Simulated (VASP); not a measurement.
# GaN in VASP: settings compared, part 3 of 3

VASP 6.6.1.

**5. Single point, RPBE**

File INCAR:

```
SYSTEM = GaN
  PREC = Accurate
  ENCUT = 520
  EDIFF = 1E-6
  ISMEAR = 0
  SIGMA = 0.03
  LREAL = Auto
  LASPH = .True.
  NELM = 120
  ALGO = Normal
  ISIF = 2
  LWAVE = .False.
  LCHARG = .False.
  GGA = RP
  NBANDS = 366
  GGA_COMPAT = .False.
  NELMDL = -8
```

File KPOINTS:

```
regular mesh
0
Gamma
  1 1 1
  0 0 0
```

File POSCAR:

```
GaN
1.0
    9.5670000000      0.0000000000      0.0000000000
    0.0000000000     10.3700000000      0.0000000000
    0.0000000000      0.0000000000     21.9440950296
Ga N
36 36
Direct
    0.1666666700      0.0000000000      0.1139258600
    0.0000000000      0.2500000000      0.1558772400
    0.0000020800      0.0062096500      0.2415676000
    0.1666682800      0.2570500500      0.2812766700
    0.1666769900      0.0041944600      0.3711771700
    0.0000083200      0.2710041100      0.3973162500
    0.1666666700      0.5000000000      0.1139258600
    0.0000000000      0.7500000000      0.1558772400
    0.0000050500      0.5062103500      0.2415629700
    0.1666629900      0.7570261100      0.2812818000
    0.1666563700      0.5041975400      0.3711939300
   -0.0000058200      0.7710942600      0.3973355800
    0.5000000000      0.0000000000      0.1139258600
    0.3333333300      0.2500000000      0.1558772400
    0.3333362100      0.0062093400      0.2415680900
    0.5000031000      0.2570341000      0.2812759700
    0.5000143500      0.0042007300      0.3711919300
    0.3333378900      0.2710411200      0.3973158500
    0.5000000000      0.5000000000      0.1139258600
    0.3333333300      0.7500000000      0.1558772400
    0.3333346700      0.5062144700      0.2415636400
    0.5000014700      0.7570449700      0.2812751100
    0.4999987500      0.5041952400      0.3711765600
    0.3333376000      0.7710542600      0.3973232000
    0.8333333300      0.0000000000      0.1139258600
    0.6666666700      0.2500000000      0.1558772400
    0.6666724600      0.0062096900      0.2415683400
    0.8333347800      0.2570426800      0.2812762500
    0.8333220600      0.0041984200      0.3711855900
    0.6666753300      0.2710839100      0.3973208400
    0.8333333300      0.5000000000      0.1139258600
    0.6666666700      0.7500000000      0.1558772400
    0.6666735700      0.5062148400      0.2415614400
    0.8333388600      0.7570345200      0.2812790400
    0.8333570300      0.5041925700      0.3711823400
    0.6666670100      0.7710162700      0.3973224600
    0.1666666700      0.1885000000      0.1139258600
    0.0000000000      0.4385000000      0.1558772400
    0.0000022600      0.1933114000      0.2426857000
    0.1666707700      0.4445952700      0.2822241900
    0.1666783300      0.1918399000      0.3686484100
    0.0000059300      0.4451968400      0.4085408100
    0.1666666700      0.6885000000      0.1139258600
    0.0000000000      0.9385000000      0.1558772400
    0.0000001000      0.6933106800      0.2426833900
    0.1666680900      0.9445738300      0.2822207300
    0.1666500800      0.6918598700      0.3686715200
    0.0000031200      0.9452982700      0.4085588800
    0.5000000000      0.1885000000      0.1139258600
    0.3333333300      0.4385000000      0.1558772400
    0.3333340900      0.1933123800      0.2426851700
    0.5000069200      0.4445815200      0.2822164200
    0.5000158500      0.1918594800      0.3686607800
    0.3333356600      0.4452342300      0.4085326700
    0.5000000000      0.6885000000      0.1139258600
    0.3333333300      0.9385000000      0.1558772400
    0.3333324500      0.6933128900      0.2426851400
    0.5000052500      0.9445877000      0.2822205100
    0.4999907200      0.6918450200      0.3686541200
    0.3333456500      0.9452513100      0.4085453200
    0.8333333300      0.1885000000      0.1139258600
    0.6666666700      0.4385000000      0.1558772400
    0.6666705700      0.1933134100      0.2426822800
    0.8333361000      0.4445891800      0.2822203800
    0.8333195600      0.1918519300      0.3686543100
    0.6666746700      0.4452772600      0.4085421900
    0.8333333300      0.6885000000      0.1139258600
    0.6666666700      0.9385000000      0.1558772400
    0.6666682300      0.6933112000      0.2426850600
    0.8333393800      0.9445802700      0.2822199700
    0.8333543000      0.6918475400      0.3686635000
    0.6666706800      0.9452123100      0.4085393600
```

Potentials or basis: VASP PAW PBE potentials, release 64 (Ga_d, N).

Started as:

```console
$ cat potpaw_PBE.64/Ga_d/POTCAR potpaw_PBE.64/N/POTCAR > POTCAR
$ mpirun -np 1 vasp_gam > vasp.out
```

OUTCAR:

```text
SYSTEM = GaN
   PREC = Accurate
   ENCUT = 520
   EDIFF = 1E-6
   ISMEAR = 0
   LREAL = Auto
   LASPH = .True.
   NELM = 120
   ISIF = 2
   GGA = RP
   NELMDL = -8

 ion  position               nearest neighbor table
   1  0.167  0.000  0.114-  56 1.95  44 1.95  37 1.95
   2  0.000  0.250  0.156-  37 1.95  61 1.95  38 1.95  39 1.99
   3  0.000  0.006  0.242-  70 1.94  46 1.94  39 1.94  44 2.01
   4  0.167  0.257  0.281-  51 1.92  39 1.92  40 1.94  41 2.03
   5  0.167  0.004  0.371-  60 1.89  48 1.89  41 1.95  46 2.05
   6  0.000  0.271  0.397-  42 1.82  41 1.90  65 1.90
   7  0.167  0.500  0.114-  50 1.95  38 1.95  43 1.95
[... 722 lines left out ...]
  in kB       44.7392233     23.0458553      9.3004999     -0.0005616     -5.0971664     -0.0036092
  external PRESSURE =      25.6951928 kB  Pullay stress =       0.0000000 kB

 VOLUME and BASIS-vectors are now :
 -----------------------------------------------------------------------------
  energy-cutoff  :      520.00
  volume of cell :     2177.07
      direct lattice vectors                 reciprocal lattice vectors
     9.567000000  0.000000000  0.000000000     0.104525975  0.000000000  0.000000000
     0.000000000 10.370000000  0.000000000     0.000000000  0.096432015  0.000000000
     0.000000000  0.000000000 21.944095030     0.000000000  0.000000000  0.045570346

 POSITION                                       TOTAL-FORCE (eV/Angst)
 -----------------------------------------------------------------------------------
      1.59450      0.00000      2.50000         0.000006      1.883310      1.289512
      0.00000      2.59250      3.42058        -0.000011     -1.000316     -1.338572
      0.00002      0.06439      5.30098         0.000366     -0.001532     -0.021781
      1.59452      2.66561      6.17236         0.000210      0.003350      0.013495
      1.59460      0.04350      8.14515         0.000401     -0.023894      0.125038
      0.00008      2.81031      8.71875        -0.000606      0.000113      0.225653
[... 64 lines left out ...]
      7.97270      7.17446      8.08999         0.000116     -0.024876      0.090270
      6.37804      9.80185      8.96503         0.000216      0.042856      0.246796
 -----------------------------------------------------------------------------------
    total drift:                               -0.000339     -0.018431     -0.009841

  FREE ENERGIE OF THE ION-ELECTRON SYSTEM (eV)
  ---------------------------------------------------
  free  energy   TOTEN  =      -385.3714317905 eV

  energy  without entropy=     -385.3714317905  energy(sigma->0) =     -385.37143179
```

OSZICAR:

```text
N       E                     dE             d eps       ncg     rms          rms(c)
DAV:   1     0.126384453248E+05    0.12638E+05   -0.29477E+05   756   0.269E+03
DAV:   2     0.325480179851E+04   -0.93836E+04   -0.91227E+04   732   0.784E+02
DAV:   3     0.126426426346E+03   -0.31284E+04   -0.29771E+04   968   0.313E+02
[... 27 lines left out ...]
DAV:  31    -0.385371421317E+03   -0.15900E-04   -0.88048E-07   512   0.321E-03    0.431E-04
DAV:  32    -0.385371427197E+03   -0.58800E-05   -0.45532E-07   488   0.276E-03    0.362E-04
DAV:  33    -0.385371430214E+03   -0.30170E-05   -0.19529E-07   480   0.206E-03    0.273E-04
DAV:  34    -0.385371431515E+03   -0.13013E-05   -0.21190E-07   504   0.129E-03    0.243E-04
DAV:  35    -0.385371431790E+03   -0.27513E-06   -0.50595E-08   480   0.110E-03
   1 F= -.38537143E+03 E0= -.38537143E+03  d E =-.617083E-17
```

Run time: 55 min. Hardware: 1 thread of Intel Xeon Platinum 8375C at 2.90GHz (Ice Lake), shared host; peak memory 1.7 GiB.

What came out:

- Free energy: -385.3714 eV
- Largest force: 2.283 eV/Å
- Band gap on the k mesh: 0.72 eV

Forces on the atoms (eV/Å):
```
Ga   0.000  1.883  1.290
Ga   0.000 -1.000 -1.339
Ga   0.000 -0.002 -0.022
Ga   0.000  0.003  0.013
Ga   0.000 -0.024  0.125
Ga  -0.001  0.000  0.226
Ga   0.000  1.883  1.289
Ga   0.000 -1.000 -1.339
Ga   0.000 -0.002 -0.020
Ga   0.000  0.004  0.015
Ga   0.001 -0.023  0.123
Ga   0.000 -0.003  0.224
Ga   0.000  1.883  1.290
Ga   0.000 -1.000 -1.339
Ga   0.000 -0.001 -0.022
Ga   0.000  0.004  0.014
Ga   0.000 -0.023  0.123
Ga   0.000 -0.002  0.225
Ga   0.000  1.883  1.289
Ga   0.000 -1.000 -1.339
Ga   0.000 -0.002 -0.020
Ga   0.000  0.003  0.015
Ga   0.000 -0.023  0.124
Ga  -0.001 -0.002  0.225
Ga   0.000  1.883  1.289
Ga   0.000 -1.000 -1.339
Ga   0.000 -0.001 -0.022
Ga   0.000  0.004  0.014
Ga   0.001 -0.023  0.124
Ga  -0.001 -0.004  0.225
Ga   0.000  1.883  1.289
Ga   0.000 -1.000 -1.339
Ga  -0.001 -0.002 -0.020
Ga   0.000  0.003  0.015
Ga   0.000 -0.023  0.125
Ga   0.000 -0.001  0.225
N    0.000 -0.577  0.183
N    0.000 -0.314 -0.817
N    0.000  0.004  0.000
N    0.000  0.010  0.003
N    0.001 -0.026  0.091
N   -0.001  0.044  0.246
N    0.000 -0.577  0.183
N    0.000 -0.313 -0.816
N    0.000  0.004  0.000
N    0.000  0.010  0.004
N    0.001 -0.026  0.090
N    0.000  0.040  0.245
N    0.000 -0.577  0.183
N    0.000 -0.314 -0.817
N    0.000  0.003  0.000
N    0.000  0.010  0.004
N    0.000 -0.027  0.090
N    0.000  0.043  0.247
N    0.000 -0.577  0.183
N    0.000 -0.313 -0.816
N    0.000  0.004  0.000
N    0.000  0.011  0.005
N    0.000 -0.025  0.091
N   -0.001  0.042  0.246
N    0.000 -0.577  0.183
N    0.000 -0.314 -0.817
N    0.000  0.003  0.000
N    0.000  0.010  0.004
N    0.000 -0.026  0.091
N    0.000  0.042  0.247
N    0.000 -0.577  0.183
N    0.000 -0.314 -0.816
N    0.000  0.004  0.000
N    0.000  0.010  0.005
N    0.000 -0.025  0.090
N    0.000  0.043  0.247
```

Caveat: the k points lie up to 0.66 Å⁻¹ apart; the PAW data sets were made with another functional, which shifts forces and pressure a little.
